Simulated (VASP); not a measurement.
Input of a VASP 6.6.1 run:

INCAR

```
  ALGO = Normal
  EDIFF = 1E-6
  ENCUT = 500
  GGA = PE
  GGA_COMPAT = F
  ISIF = 2
  ISMEAR = 0
  LASPH = T
  LCHARG = T
  LELF = T
  LREAL = F
  LVHAR = T
  LWAVE = F
  NBANDS = 57
  NELM = 120
  PREC = Accurate
  SIGMA = 0.15
```

The input KPOINTS:

```
k-points
0
Gamma
  2 2 2
```

File POSCAR:

```
SnGeSe3
1.0
    3.5220686539      2.0334672872      6.2732751292
   -3.5220686539      2.0334672872      6.2732751292
    0.0000000000     -4.0669345691      6.2732751309
Sn Ge Se
2 2 6
Direct
    0.2124776762      0.2124776762      0.2124776762
    0.7124776762      0.7124776762      0.7124776762
    0.0108807571      0.0108807571      0.0108807571
    0.5108807571      0.5108807571      0.5108807571
    0.3194692996      0.5939097086      0.8942625586
    0.5939097086      0.8942625586      0.3194692996
    0.8942625586      0.3194692996      0.5939097086
    0.3942625586      0.0939097086      0.8194692996
    0.0939097086      0.8194692996      0.3942625586
    0.8194692996      0.3942625586      0.0939097086
```

Potentials or basis: VASP PAW PBE potentials, release 64 (Sn_d, Ge_d, Se).

Command:

```bash
$ cat potpaw_PBE.64/Sn_d/POTCAR potpaw_PBE.64/Ge_d/POTCAR potpaw_PBE.64/Se/POTCAR > POTCAR
$ mpirun -np 1 vasp_std > vasp.out
```

Question: Predict the largest force.

Answer: 0.072 eV/Å.

Question: Predict the band gap on the k mesh.

Answer: 0.50 eV (least direct gap 0.70 eV).

Question: What does it give for the pressure?

Answer: 0.5 GPa.

Stress tensor (GPa, compression positive):
```
0.38 0.00 0.00
0.00 0.38 0.00
0.00 0.00 0.58
```

Caveat: the k points lie up to 0.54 Å⁻¹ apart; semilocal functionals underestimate gaps, and a narrow one can read as zero; spin-orbit coupling is left out, which moves the levels of the heavy elements. A k mesh can miss the band edges.

The PBE single point behind this (10 atoms in its input) needed 1.9 min on one MPI rank of Intel Xeon 8481C. The host was shared with other jobs.
